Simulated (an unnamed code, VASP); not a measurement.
## Ti3Al in VASP and in the unnamed code

```
Ti Al
1.0
     2.92754    0.00000    0.00000
    -1.46377    2.53533    0.00000
     0.00000    0.00000    9.22636
Ti Al
3 1
Direct
  0.66667 0.33333 0.00000
  0.33333 0.66667 0.75059
  0.33333 0.66667 0.24941
  0.66667 0.33333 0.50000
```

Alike in both runs: task single point; functional PBEsol; k mesh 9 × 9 × 2; occupations gaussian, width 0.1 eV; no spin polarisation.

```csv
,VASP,unnamed code
version,VASP 6.6.1,unnamed code
potentials or method,"VASP PAW PBE potentials, release 64 (Ti_sv, Al)","scalar-relativistic, plane waves, PAW"
plane-wave cutoff (eV),520,420
valence electrons in the cell,39,39
```

|  | VASP | unnamed code | unnamed code less VASP |
| --- | --- | --- | --- |
| gap on the k mesh at the Fermi level (eV) | none | none | - |
| pressure (GPa) | -3.5 | -3.4 | +0.08 |
| traceless stress, the component that is largest in VASP (GPa) | -0.24 | -0.27 | -0.035 |
| rms of the force components (eV/Å) | 0.042 | 0.037 | -0.0043 |

VASP's potentials were made for PBE, not for PBEsol, and the unnamed code warns of the same on its side. Atom by atom the forces differ by 0.004 eV/Å (rms over components). A gap of «none» marks a metal or a gap that the smearing closes.

Cost of the runs:

- unnamed code: 8.1 s of wall time on 2 threads of an Intel Xeon Platinum 8259CL (Skylake/Cascade Lake), started by `dft run input.yaml --threads 2 --pin off --max-ram 5120MiB --backend cpu --events-out ev --progress --plain --runs-dir out`.

Each run was timed once on a host shared with other jobs, which can slow it. A run may also have computed things that aren't shown. The unnamed code was a development build. These times show the scale of the cost.
